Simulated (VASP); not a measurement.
Input of a VASP 6.6.1 run:

File INCAR:

```
SYSTEM = Zr3W
PREC = Accurate
ENCUT = 500
EDIFF = 1E-6
ISMEAR = 0
SIGMA = 0.2
LREAL = .FALSE.
LASPH = .TRUE.
NELM = 120
ALGO = Normal
ISIF = 2
LWAVE = .FALSE.
LCHARG = .FALSE.
GGA = PE
NBANDS = 60
GGA_COMPAT = .FALSE.
```

Contents of KPOINTS:

```
Automatic mesh
0
G
  3 3 4
  0 0 0
```

POSCAR

```
Zr3W
1.0
    6.3006994446     -0.0000000029      0.0000000000
   -3.1503497198      5.4565657821      0.0000000000
    0.0000000000      0.0000000000      4.9258386548
Zr W
6 2
Direct
    0.1742497909      0.8257502091      0.5608561480
    0.1742497909      0.3484995818      0.5608561480
    0.6515004182      0.8257502091      0.5608561480
    0.8257502091      0.1742497909      0.0608561480
    0.8257502091      0.6515004182      0.0608561480
    0.3484995818      0.1742497909      0.0608561480
    0.3333333333      0.6666666667      0.0618103361
    0.6666666667      0.3333333333      0.5618103361
```

Potentials or basis: VASP PAW PBE potentials, release 64 (Zr_sv, W_sv).

Command:

```sh
$ cat potpaw_PBE.64/Zr_sv/POTCAR potpaw_PBE.64/W_sv/POTCAR > POTCAR
$ mpirun -np 1 vasp_std > vasp.out
```

Q: Predict the pressure.

A: -0.1 GPa.

Q: What does it give for the band gap on the k mesh?

A: Zero (bands 50 and 51 overlap by 0.61 eV).

Q: What does it give for the largest force?

A: 0.027 eV/Å.

Stress tensor (GPa, compression positive):
```
-0.31  0.00  0.00
 0.00 -0.31  0.00
 0.00  0.00  0.43
```

Caveat: the k points lie up to 0.38 Å⁻¹ apart, too coarse for converged energies and pressures of a metal; spin-orbit coupling is left out, which moves the levels of the heavy elements.

The PBE single point behind this (8 atoms in its input) took 2.1 min on one MPI rank of Intel Xeon 8481C. The host was shared with other jobs, which can slow a run.
